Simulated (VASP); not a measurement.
Input of a VASP 6.6.1 run:

Contents of INCAR:

```
  PREC = Accurate
  ENCUT = 520
  EDIFF = 1E-6
  ISMEAR = -1
  SIGMA = 0.05
  LREAL = False
  LASPH = True
  NELM = 80
  ALGO = Normal
  ISIF = 2
  LWAVE = False
  LCHARG = False
  GGA = PE
  NBANDS = 10
```

KPOINTS

```
regular mesh
0
Gamma
  12 12 12
```

POSCAR

```
Na
1.0
   -2.1386750000      2.1386750000      2.1175000000
    2.1386750000     -2.1386750000      2.1175000000
    2.1386750000      2.1386750000     -2.1175000000
Na
1
Direct
    0.0000000000      0.0000000000      0.0000000000
```

Potentials or basis: VASP PAW PBE potentials, release 64 (Na_pv).

Launch:

```console
$ cat potpaw_PBE.64/Na_pv/POTCAR > POTCAR
$ mpirun -np 1 vasp_std > vasp.out
```

(1) Predict the band gap on the k mesh.

(2) Predict the pressure.

## Answers

(1) zero (an odd number of electrons rules out a gap without spin polarisation).

(2) -0.4 GPa.

Caveat: the cell differs from its parent crystal (equal xx and yy strain of +1 %).

The PBE single point behind this needed 25 s on one MPI rank of Intel Xeon Platinum 8488C (Sapphire Rapids). The host was shared with other jobs.
